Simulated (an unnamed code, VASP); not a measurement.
**Two plane-wave programs on TiO3**

```
Ti O
1.0
     4.37621    0.00000    0.00000
    -2.18810    3.78991    0.00000
     0.00000    0.00000    3.99819
Ti O
2 6
Direct
  0.33333 0.66667 0.25000
  0.66667 0.33333 0.75000
  0.82350 0.64700 0.25000
  0.17650 0.82350 0.75000
  0.35300 0.17650 0.25000
  0.17650 0.35300 0.75000
  0.82350 0.17650 0.25000
  0.64700 0.82350 0.75000
```

Alike in both runs: functional PBE; k mesh 12 × 12 × 10; occupations gaussian, width 0.1 eV; no spin polarisation.

The unnamed code relaxed the structure, and its values are those at the end. VASP's run is a single point on that final structure, the one shown.

|  | VASP | unnamed code |
| --- | --- | --- |
| version | VASP 6.6.1 | unnamed code |
| potentials or method | VASP PAW PBE potentials, release 64 (Ti_sv, O) | scalar-relativistic, plane waves, PAW |
| plane-wave cutoff (eV) | 520 | 420 |
| valence electrons in the cell | 60 | 60 |

The unnamed code gave:

```
gap on the k mesh at the Fermi level (eV) : none
pressure (GPa)                            : 0.0
rms of the force components (eV/Å)        : 0.000
```

**Question.** Estimate VASP's values.

**Answer.** gap on the k mesh at the Fermi level (eV): none; pressure (GPa): 0.5; rms of the force components (eV/Å): 0.004.

A gap of «none» marks a metal or a gap that the smearing closes.

Run times:

|  | unnamed code | VASP |
| --- | --- | --- |
| wall time | 128 s | not given |
| run on | 1 thread | 1 core |
| processor | Arm Neoverse V2 | AMD EPYC 7R13 (Zen 3) |
| launch command | `dft run input.yaml --threads 1 --pin off --max-ram 2560MiB --backend cpu --events-out ev --progress --plain --runs-dir out` | `mpirun -np 1 vasp_std > vasp.out` |

Each time is that of a single run on a host shared with other jobs, which can slow it. The unnamed code's time covers its whole relaxation, of 8 steps. The unnamed code was a development build.
